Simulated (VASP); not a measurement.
# AlNi (P4/mmm) in VASP: a series of runs

AlNi is run at these levels: PBE; tasks: single point.

Everything below comes from runs of VASP 6.6.1. Logs are shortened: lines on timing, memory, paths and dates and some standing lists are left out, and cuts for length are marked.

### 1 The cell of the first run

It takes space group P4/mmm (No. 123, tetragonal). The conventional cell has a = 2.744 Å, b = 2.744 Å, c = 3.132 Å, α = 90.00°, β = 90.00°, γ = 90.00°. Al (site symmetry 4/mmm) has 8 Ni at 2.49 Å and 6 Al at 2.74 to 3.13 Å within 3.3 Å. Within 3.3 Å of Ni (site symmetry 4/mmm) lie 8 Al at 2.49 Å and 6 Ni at 2.74 to 3.13 Å.

### 2 Single point, PBE

Input file INCAR:

```
SYSTEM = AlNi
PREC     = Accurate       ! precision mode
ENCUT    = 520            ! plane-wave cutoff, eV
EDIFF    = 1E-7           ! SCF threshold, eV
ISMEAR   = 0              ! smearing method
SIGMA    = 0.15           ! smearing width, eV
LREAL    = .FALSE.        ! projectors in reciprocal space
LASPH    = .TRUE.         ! aspherical terms in the spheres
NELM     = 100            ! most SCF steps
ALGO     = Fast           ! electronic algorithm
ISIF     = 2              ! what is computed and relaxed
LWAVE    = .FALSE.        ! write WAVECAR
LCHARG   = .FALSE.        ! write CHGCAR
GGA      = PE             ! functional
NBANDS   = 14             ! bands
```

Input file KPOINTS:

```
regular mesh
0
G
  16 16 16
  0 0 0
```

Input file POSCAR:

```
AlNi
1.0
    1.9405291957     -1.9404970834      0.0000000000
    1.9405291957      1.9404970834      0.0000000000
    0.0000000000      0.0000000000      3.1325000000
Al Ni
1 1
Direct
    0.0000000000      0.0000000000      0.0000000000
    0.5000000000      0.5000000000      0.5000000000
```

Potentials or basis: VASP PAW PBE potentials, release 64 (Al, Ni).

Launch:

```console
> cat potpaw_PBE.64/Al/POTCAR potpaw_PBE.64/Ni/POTCAR > POTCAR
> mpirun -np 1 vasp_std > vasp.out
```

OUTCAR:

```text
SYSTEM = AlNi
   PREC = Accurate
   ENCUT = 520
   EDIFF = 1E-7
   ISMEAR = 0
   LREAL = .FALSE.
   LASPH = .TRUE.
   NELM = 100
   ISIF = 2
   GGA = PE

 ion  position               nearest neighbor table
   1  0.000  0.000  0.000-   2 2.49   2 2.49   2 2.49   2 2.49   2 2.49   2 2.49   2 2.49   2 2.49

   2  0.500  0.500  0.500-   1 2.49   1 2.49   1 2.49   1 2.49   1 2.49   1 2.49   1 2.49   1 2.49

  LATTYP: Found a base centered orthorhombic cell.
 ALAT       =     3.8809941668
 B/A-ratio  =     1.0000165485
 C/A-ratio  =     0.8071385489

  Lattice vectors:

 A1 = (  -1.9405291957,  -1.9404970834,   0.0000000000)
 A2 = (   1.9405291957,  -1.9404970834,   0.0000000000)
 A3 = (   0.0000000000,   0.0000000000,   3.1325000000)

Analysis of symmetry for initial positions (statically):
=====================================================================
 Subroutine PRICEL returns:
 Original cell was already a primitive cell.

 Routine SETGRP: Setting up the symmetry group for a
 base centered orthorhombic supercell.

 Subroutine GETGRP returns: Found  8 space group operations
 (whereof  8 operations were pure point group operations)
 out of a pool of  8 trial point group operations.

The static configuration has the point symmetry D_2h.

Analysis of symmetry for dynamics (positions and initial velocities):
=====================================================================
 Subroutine PRICEL returns:
 Original cell was already a primitive cell.

 Routine SETGRP: Setting up the symmetry group for a
 base centered orthorhombic supercell.

 Subroutine GETGRP returns: Found  8 space group operations
 (whereof  8 operations were pure point group operations)
 out of a pool of  8 trial point group operations.

The dynamic configuration has the point symmetry D_2h.

 Subroutine INISYM returns: Found  8 space group operations
 (whereof  8 operations are pure point group operations),
 and found     1 'primitive' translations

----------------------------------------------------------------------------------------

                                     Primitive cell

  volume of cell :      23.5914

  direct lattice vectors                    reciprocal lattice vectors
     1.940529196 -1.940497083  0.000000000     0.257661673 -0.257665937  0.000000000
     1.940529196  1.940497083  0.000000000     0.257661673  0.257665937  0.000000000
     0.000000000  0.000000000  3.132500000     0.000000000  0.000000000  0.319233839

  length of vectors
     2.744300000  2.744300000  3.132500000     0.364391648  0.364391648  0.319233839

  position of ions in fractional coordinates (direct lattice)
     0.000000000  0.000000000  0.000000000
     0.500000000  0.500000000  0.500000000

  ion indices of the primitive-cell ions
   primitive index   ion index
                 1           1
                 2           2

----------------------------------------------------------------------------------------

 KPOINTS: regular mesh

Automatic generation of k-mesh.
 Grid dimensions read from file:
 generate k-points for:   16   16   16

 Generating k-lattice:

  Cartesian coordinates                     Fractional coordinates (reciprocal lattice)
     0.016103855 -0.016104121  0.000000000     0.062500000  0.000000000  0.000000000
     0.016103855  0.016104121  0.000000000     0.000000000  0.062500000  0.000000000
     0.000000000  0.000000000  0.019952115     0.000000000  0.000000000  0.062500000

  Length of vectors
     0.022774478  0.022774478  0.019952115

  Shift w.r.t. Gamma in fractional coordinates (k-lattice)
     0.000000000  0.000000000  0.000000000

 Subroutine IBZKPT returns following result:
 ===========================================

 Found    657 irreducible k-points:

 Following reciprocal coordinates:
            Coordinates               Weight
  0.000000  0.000000  0.000000      1.000000
  0.062500  0.000000  0.000000      4.000000
  0.125000  0.000000  0.000000      4.000000
  0.187500  0.000000  0.000000      4.000000
  0.250000  0.000000  0.000000      4.000000
  0.312500 -0.000000  0.000000      4.000000
[... 16 lines left out ...]
 -0.125000  0.062500  0.000000      4.000000
 -0.062500  0.062500  0.000000      2.000000
 [... further k-points ...]
   k-points           NKPTS =    657   k-points in BZ     NKDIM =    657   number of bands    NBANDS=     14
   number of dos      NEDOS =    301   number of ions     NIONS =      2
   total plane-waves  NPLWV =   9600
   dimension x,y,z NGX =    20 NGY =   20 NGZ =   24
   dimension x,y,z NGXF=    40 NGYF=   40 NGZF=   48
   ions per type =               1   1
   NGX,Y,Z   is equivalent  to a cutoff of  12.12, 12.12, 12.74 a.u.
   NGXF,Y,Z  is equivalent  to a cutoff of  24.23, 24.23, 25.47 a.u.
 SYSTEM =  AlNi
   PREC   = accura    normal or accurate (medium, high low for compatibility)
   ISTART =      0    job   : 0-new  1-cont  2-samecut
   ICHARG =      2    charge: 1-file 2-atom 10-const
   ISPIN  =      1    spin polarized calculation?
   LNONCOLLINEAR =      F non collinear calculations
   LSORBIT =      F    spin-orbit coupling
   LASPH  =      T    aspherical Exc in radial PAW
   ENCUT  =  520.0 eV  38.22 Ry    6.18 a.u.   5.10  5.10  5.82*2*pi/ulx,y,z
   NELM   =    100;   NELMIN=  2; NELMDL= -5     # of ELM steps
   EDIFF  = 0.1E-06   stopping-criterion for ELM
   LREAL  =      F    real-space projection
   EDIFFG = 0.1E-05   stopping-criterion for IOM
   NSW    =      0    number of steps for IOM
   IBRION =     -1    ionic relax: 0-MD 1-quasi-New 2-CG
   NFREE  =      0    steps in history (QN), initial steepest desc. (CG)
   ISIF   =      2    stress and relaxation
   ISYM   =      2    0-nonsym 1-usesym 2-fastsym
   POTIM  = 0.5000    time-step for ionic-motion
   TEBEG  =    0.0;   TEEND  =   0.0 temperature during run
   PSTRESS=    0.0 pullay stress
   NELECT =      13.0000    total number of electrons
   NUPDOWN=      -1.0000    fix difference up-down
   EMIN   =  10.00;   EMAX   =-10.00  energy-range for DOS
   EFERMI =   0.00;   METHOD = LEGACY
   ISMEAR =     0;   SIGMA  =   0.15  broadening in eV -4-tet -1-fermi 0-gaus
   EFERMI_NEDOS =   21; number of points for ismear=-14 and -15
   IALGO  =     68    algorithm
   IMIX   =      4    mixing-type and parameters
     AMIX     =   0.40;   BMIX     =  1.00
     AMIX_MAG =   1.60;   BMIX_MAG =  1.00
  volume/ion in A,a.u.               =      11.80        79.60
  Fermi-wavevector in a.u.,A,eV,Ry     =   1.342161  2.536316 24.509473  1.801395
  Thomas-Fermi vector in A             =   2.470337
   LORBIT       =      0    0 simple, 1 ext, 2 COOP (PROOUT), +10 PAW based schemes
   GGA     = PE    functional components
   LHFCALC =     F    Hartree Fock is set to
   AEXX    =    0.0000 exact exchange contribution
   IVDW    =     0    specifies the selected vdW correction
   LEPSILON=     F    determine dielectric tensor
   LRPA    =     F    only Hartree local field effects (RPA)
 non-spin polarized calculation
 RMM-DIIS sequential band-by-band and
 Gauss-broadening in eV      SIGMA  =   0.15
  energy-cutoff  :      520.00
  volume of cell :       23.59
 maximum number of plane-waves:       648
   NGX = 11   NGY = 11   NGZ = 11

 number of electron      13.0000018 magnetization

 Free energy of the ion-electron system (eV)
  ---------------------------------------------------
  ext. energy  EPLUGINS =         0.00000000
  ---------------------------------------------------
  free energy    TOTEN  =       -10.48395988 eV

  energy without entropy =      -10.47378628  energy(sigma->0) =      -10.47887308

 E-fermi :  10.2076     XC(G=0): -12.1139

 val. band max:       10.1998173831   @ k =   0.3750   0.0625   0.2500
 cond. band min:      10.2097693554   @ k =  -0.3750   0.0625   0.0625
 fundamental gap:      0.0099519722
 Fermi energy:        10.2075843438

 k-point     1 :       0.0000    0.0000    0.0000
  band No.  band energies     occupation
      1      -1.0473      2.00000
      2       6.7901      2.00000
      3       6.9561      2.00000
      4       8.5610      2.00000
      5       8.5610      2.00000
      6       8.8760      2.00000
      7      12.8651      0.00000
      8      17.1860      0.00000
      9      17.4186      0.00000
     10      17.4187      0.00000
     11      18.8825      0.00000
     12      24.8640      0.00000
     13      30.5375      0.00000
     14      30.5376      0.00000

 k-point     2 :       0.0625    0.0000    0.0000
  band No.  band energies     occupation
      1      -0.9681      2.00000
      2       6.8126      2.00000
      3       6.9645      2.00000
      4       8.4992      2.00000
      5       8.5657      2.00000
      6       8.8450      2.00000
      7      12.9920      0.00000
      8      16.2331      0.00000
      9      17.3181      0.00000
     10      17.5142      0.00000
     11      19.7524      0.00000
     12      25.2424      0.00000
     13      29.3299      0.00000
     14      30.5529      0.00000

 k-point     3 :       0.1250    0.0000    0.0000
  band No.  band energies     occupation
      1      -0.7316      2.00000
      2       6.8715      2.00000
      3       6.9821      2.00000
      4       8.3365      2.00000
      5       8.5791      2.00000
      6       8.7587      2.00000
      7      13.3509      0.00000
      8      14.6292      0.00000
      9      17.3674      0.00000
     10      17.7950      0.00000
     11      20.7713      0.00000
     12      26.3643      0.00000
     13      27.5639      0.00000
     14      30.4811      0.00000
[... 324 lines left out ...]
 k-point    23 :      -0.1250    0.0625    0.0000
  band No.  band energies     occupation
      1      -0.6531      2.00000
      2       6.8917      2.00000
      3       6.9962      2.00000
      4       8.3341      2.00000
      5       8.5314      2.00000
      6       8.7229      2.00000
      7      13.4709      0.00000
      8      14.6576      0.00000
      9      16.5899      0.00000
     10      17.8412      0.00000
     11      21.5474      0.00000
     12      26.5565      0.00000
     13      27.6124      0.00000
     14      29.5296      0.00000

 k-point    24 :      -0.0625    0.0625    0.0000
  band No.  band energies     occupation
      1      -0.8891      2.00000
      2       6.8344      2.00000
      3       6.9743      2.00000
      4       8.4795      2.00000
      5       8.5304      2.00000
      6       8.8126      2.00000
      7      13.1169      0.00000
      8      16.0709      0.00000
      9      16.5369      0.00000
     10      17.6901      0.00000
     11      20.4839      0.00000
     12      25.5643      0.00000
     13      29.2431      0.00000
     14      29.5235      0.00000

 [... further k-points ...]

------------------------ aborting loop because EDIFF is reached ----------------------------------------

  FORCE on cell =-STRESS in cart. coord.  units (eV):
  Direction    XX          YY          ZZ          XY          YZ          ZX
  --------------------------------------------------------------------------------------
  -------------------------------------------------------------------------------------
  Total        1.0721752      1.0726752      0.0788647      0.0000000      0.0000000      0.0000000
  in kB       72.8152048     72.8491667      5.3559789      0.0000000      0.0000000      0.0000000
  external PRESSURE =      50.3401168 kB  Pullay stress =       0.0000000 kB

 VOLUME and BASIS-vectors are now :
 -----------------------------------------------------------------------------
  energy-cutoff  :      520.00
  volume of cell :       23.59
      direct lattice vectors                 reciprocal lattice vectors
     1.940529196 -1.940497083  0.000000000     0.257661673 -0.257665937  0.000000000
     1.940529196  1.940497083  0.000000000     0.257661673  0.257665937  0.000000000
     0.000000000  0.000000000  3.132500000     0.000000000  0.000000000  0.319233839

 POSITION                                       TOTAL-FORCE (eV/Angst)
 -----------------------------------------------------------------------------------
      0.00000      0.00000      0.00000        -0.000000     -0.000000      0.000000
      1.94053      0.00000      1.56625         0.000000      0.000000      0.000000
 -----------------------------------------------------------------------------------
    total drift:                                0.000000      0.000000      0.000000

  FREE ENERGIE OF THE ION-ELECTRON SYSTEM (eV)
  ---------------------------------------------------
  free  energy   TOTEN  =       -10.4839598770 eV

  energy  without entropy=      -10.4737862783  energy(sigma->0) =      -10.47887308
```

Wall time 83 s (1 thread of Intel Xeon 6975P-C (Granite Rapids), shared host); peak memory 0.31 GiB.

What came out:

- Free energy: -10.4840 eV
- Pressure: 5.0 GPa
- Band gap on the k mesh: zero (an odd number of electrons rules out a gap without spin polarisation)

Levels at points of the mesh, in eV from the Fermi level:
```
           k point  band 5  band 6  band 7  band 8  band 9  band 10
(0.00, 0.00, 0.00)   -1.65   -1.33    2.66    6.98    7.21     7.21
(0.50, 0.00, 0.00)   -2.05   -1.52   -0.33    7.56    7.83     9.16
(0.50, 0.50, 0.00)   -2.30   -2.30   -0.82    2.29    3.31    10.58
(0.00, 0.00, 0.50)   -2.05   -1.31   -1.29    8.41   11.34    11.34
(0.50, 0.00, 0.50)   -1.98   -1.87   -1.25    1.31    2.11    13.70
(0.50, 0.50, 0.50)   -0.81    1.86    2.18    2.18    3.90     4.02
```

Caveat: the stress differs along the axes, from 1 to 7 GPa.

### 3 Single point, PBE

This run uses another cell than the first one, of 11.89 Å³/atom.

Input file INCAR:

```
PREC = Accurate ; ENCUT = 520
EDIFF = 1E-6 ; ISMEAR = 0
SIGMA = 0.15 ; LREAL = False
LASPH = True ; NELM = 80
ALGO = Fast ; ISIF = 2
LWAVE = False ; LCHARG = False
GGA = PE ; NBANDS = 14
```

Input file KPOINTS:

```
regular mesh
0
Gamma
  16 16 16
```

Input file POSCAR:

```
AlNi
1.0
    2.1107312062     -2.1106962774      0.0000000000
    2.1107312062      2.1106962774      0.0000000000
    0.0000000000      0.0000000000      2.6684000000
Al Ni
1 1
Direct
    0.0000000000      0.0000000000      0.0000000000
    0.5000000000      0.5000000000      0.5000000000
```

Potentials or basis: VASP PAW PBE potentials, release 64 (Al, Ni).

Launch:

```console
> cat potpaw_PBE.64/Al/POTCAR potpaw_PBE.64/Ni/POTCAR > POTCAR
> mpirun -np 1 vasp_std > vasp.out
```

It took 66 s on 1 thread of Intel Xeon 6975P-C (Granite Rapids), shared host; peak memory 0.32 GiB.

The run converged. Its results:

```yaml
Free_energy: -10.4778 eV
Pressure: 3.8 GPa
Band_gap_on_the_k_mesh: zero (an odd number of electrons rules out a gap without spin polarisation)
```

Stress tensor (GPa, compression positive):
```
-0.40  0.00  0.00
 0.00 -0.39  0.00
 0.00  0.00 12.09
```

Levels at points of the mesh, in eV from the Fermi level:
| k point | band 3 | band 4 | band 5 | band 6 | band 7 | band 8 | band 9 | band 10 | band 11 | band 12 |
| --- | --- | --- | --- | --- | --- | --- | --- | --- | --- | --- |
| (0.00, 0.00, 0.00) | -3.29 | -1.77 | -1.44 | -1.44 | 4.21 | 4.21 | 7.65 | 7.99 | 8.42 | 14.46 |
| (0.50, 0.00, 0.00) | -2.91 | -2.49 | -1.87 | -1.38 | -0.94 | 7.92 | 8.66 | 9.48 | 12.63 | 13.01 |
| (0.50, 0.50, 0.00) | -3.39 | -3.39 | -1.78 | -1.78 | -1.20 | 0.77 | 1.82 | 14.42 | 16.13 | 16.98 |
| (0.00, 0.00, 0.50) | -2.63 | -2.50 | -2.50 | -1.60 | -0.12 | 8.38 | 9.15 | 9.15 | 10.67 | 10.67 |
| (0.50, 0.00, 0.50) | -2.91 | -2.34 | -2.32 | -2.18 | -1.02 | 1.96 | 2.80 | 11.54 | 13.82 | 14.28 |
| (0.50, 0.50, 0.50) | -4.10 | -1.13 | -0.89 | 1.98 | 1.98 | 2.19 | 3.66 | 3.80 | 4.85 | 4.86 |

Caveat: the stress differs along the axes, from -0 to 12 GPa.
